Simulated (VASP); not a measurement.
Input of a VASP 6.6.1 run:

File INCAR:

```
SYSTEM = As3Se
  PREC = Accurate
  ENCUT = 500
  EDIFF = 1E-6
  ISMEAR = 0
  SIGMA = 0.2
  LREAL = .False.
  LASPH = .True.
  NELM = 120
  ALGO = Normal
  ISIF = 2
  LWAVE = .False.
  LCHARG = .False.
  GGA = PE
  NBANDS = 18
  GGA_COMPAT = .False.
```

KPOINTS

```
Automatic mesh
0
Gamma
  7 7 2
  0 0 0
```

Contents of POSCAR:

```
As3Se
1.0
    1.7195500994     -2.4955045612      0.0000000000
    1.7195500994      2.4955045612      0.0000000000
    0.0000000000      0.0000000000      9.1445160053
As Se
3 1
Direct
    0.5000000000      0.5000000000      0.7416833618
    0.0000000000      0.0000000000      0.5000000000
    0.5000000000      0.5000000000      0.2583166382
    0.0000000000      0.0000000000      0.0000000000
```

Potentials or basis: VASP PAW PBE potentials, release 64 (As, Se).

Command:

```console
$ cat potpaw_PBE.64/As/POTCAR potpaw_PBE.64/Se/POTCAR > POTCAR
$ mpirun -np 1 vasp_std > vasp.out
```

(1) Predict the pressure.

(2) Estimate the largest force.

(3) What does it give for the band gap on the k mesh?

## Answers

(1) -0.3 GPa.

(2) 0.020 eV/Å.

(3) zero (an odd number of electrons rules out a gap without spin polarisation).

Caveat: an odd number of electrons without spin polarisation forces a metal; a magnetic or distorted state may lie lower.

Timing: the PBE single point behind this (4 atoms in its input) needed 59 s (wall time) on one MPI rank of Intel Xeon 8481C. The host was shared with other jobs.
